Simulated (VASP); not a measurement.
Here is a VASP 6.6.1 calculation.

The input INCAR:

```
SYSTEM = YPdCl5
PREC = Accurate
ENCUT = 600
EDIFF = 1E-6
ISMEAR = 0
SIGMA = 0.1
LREAL = .FALSE.
LASPH = .TRUE.
NELM = 150
ALGO = Normal
ISIF = 3
LWAVE = .FALSE.
LCHARG = .FALSE.
ISPIN = 2
MAGMOM = 0 1.04 0 0 0 0 0.26
LORBIT = 11
LMAXMIX = 4
GGA = PE
IBRION = 2
NSW = 100
EDIFFG = -0.01
KPAR = 4
```

The input KPOINTS:

```
Automatic mesh
0
G
  8 8 4
  0 0 0
```

The input POSCAR:

```
YPdCl5
1.0
    4.3718446837      0.0000000000      0.0000000000
    0.0000000000      4.3718446837      0.0000000000
    0.0000000000      0.0000000000      9.1380174841
Y Pd Cl
1 1 5
Direct
    0.0000000000      0.0000000000      0.5000000000
    0.5000000000      0.5000000000      0.0000000000
    0.5000000000      0.0000000000      0.6806304378
    0.0000000000      0.5000000000      0.6806304378
    0.5000000000      0.0000000000      0.3193695622
    0.0000000000      0.5000000000      0.3193695622
    0.0000000000      0.0000000000      0.0000000000
```

Potentials or basis: VASP PAW PBE potentials, release 64 (Y_sv, Pd, Cl).

Run with:

```console
$ cat potpaw_PBE.64/Y_sv/POTCAR potpaw_PBE.64/Pd/POTCAR potpaw_PBE.64/Cl/POTCAR > POTCAR
$ mpirun -np 4 vasp_std > vasp.out
```

**Question.** Estimate the relaxed cell.

**Answer.** a = 4.346 Å, b = 4.346 Å, c = 9.413 Å, α = 90.00°, β = 90.00°, γ = 90.00°.

**Question.** Estimate the site moments.

**Answer.** Y -0.00; Pd +0.93; Cl +0.02, +0.17 (each value once) μB.

**Question.** Estimate the relaxed volume.

**Answer.** 25.39 Å³/atom.

**Question.** Estimate the net moment.

**Answer.** 1.26 μB per cell.

Final structure:
```
Y Pd Cl
1.0
     4.34553    0.00000    0.00000
     0.00000    4.34553    0.00000
     0.00000    0.00000    9.41293
Y Pd Cl
1 1 5
Direct
  0.00000 0.00000 0.50000
  0.50000 0.50000 0.00000
  0.50000 0.00000 0.67632
  0.00000 0.50000 0.67632
  0.50000 0.00000 0.32368
  0.00000 0.50000 0.32368
  0.00000 0.00000 0.00000
```

Cost: the PBE cell relaxation behind this (7 atoms in its input) took 13 min (wall time) on 4 MPI ranks of Intel Xeon 6975P-C (Granite Rapids). The host was shared with other jobs, which can slow a run.
